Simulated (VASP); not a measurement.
Mg2B3:

```
CELL_PARAMETERS angstrom
4.03889 0.00000 0.00000
0.00000 4.03889 0.00000
0.00000 0.00000 4.03889
ATOMIC_POSITIONS crystal
Mg 0.50000 0.50000 0.50000
Mg 0.00000 0.00000 0.00000
B 0.00000 0.50000 0.50000
B 0.50000 0.00000 0.50000
B 0.50000 0.50000 0.00000
```

The cell was generated, and may not be a known phase.

* Program: VASP 6.6.1
* Task: relaxation of cell and atoms
* Functional: PBE
* Potentials or basis: VASP PAW PBE potentials, release 64 (Mg, B)
* Cutoff: 600 eV
* k mesh: 4 × 4 × 4
* Occupations: gaussian, width 0.1 eV
* Spin: no spin polarisation

At the start: pressure 13.3 GPa; volume 13.18 Å³/atom.

**Question.** How do energy, volume and symmetry change on relaxing?

**Answer.** Over 3 steps the energy falls by 95.0 meV/atom and the volume is 16.04 Å³/atom (+21.7 %); space group Pm-3m (No. 221, to 0.1 Å) before and after.

Step by step:
| step | energy change (eV) | largest force (eV/Å) | pressure (GPa) | volume (Å³) |
| --- | --- | --- | --- | --- |
| 1 | 0.0000 | 0.0000 | 13.30 | 65.89 |
| 2 | -0.4610 | 0.0000 | 1.70 | 76.87 |
| 3 | -0.4749 | 0.0000 | -0.31 | 80.21 |

Final structure:
```
Mg B
1.0
     4.31265    0.00000    0.00000
     0.00000    4.31265    0.00000
     0.00000    0.00000    4.31265
Mg B
2 3
Direct
  0.50000 0.50000 0.50000
  0.00000 0.00000 0.00000
  0.00000 0.50000 0.50000
  0.50000 0.00000 0.50000
  0.50000 0.50000 0.00000
```

Caveat: the k points lie up to 0.36 Å⁻¹ apart in the final cell, too coarse for converged energies and pressures of a metal; the volume moved by over 15 % at a fixed basis, so the end points are rough; an odd number of electrons without spin polarisation forces a metal; a magnetic or distorted state may lie lower.

Timing: the PBE cell relaxation behind this (5 atoms in its input) took 44 s of wall time on one MPI rank of Intel Xeon 8259CL. Command: `mpirun -np 1 vasp_std > vasp.out`. The host was shared with other jobs, which can slow a run.
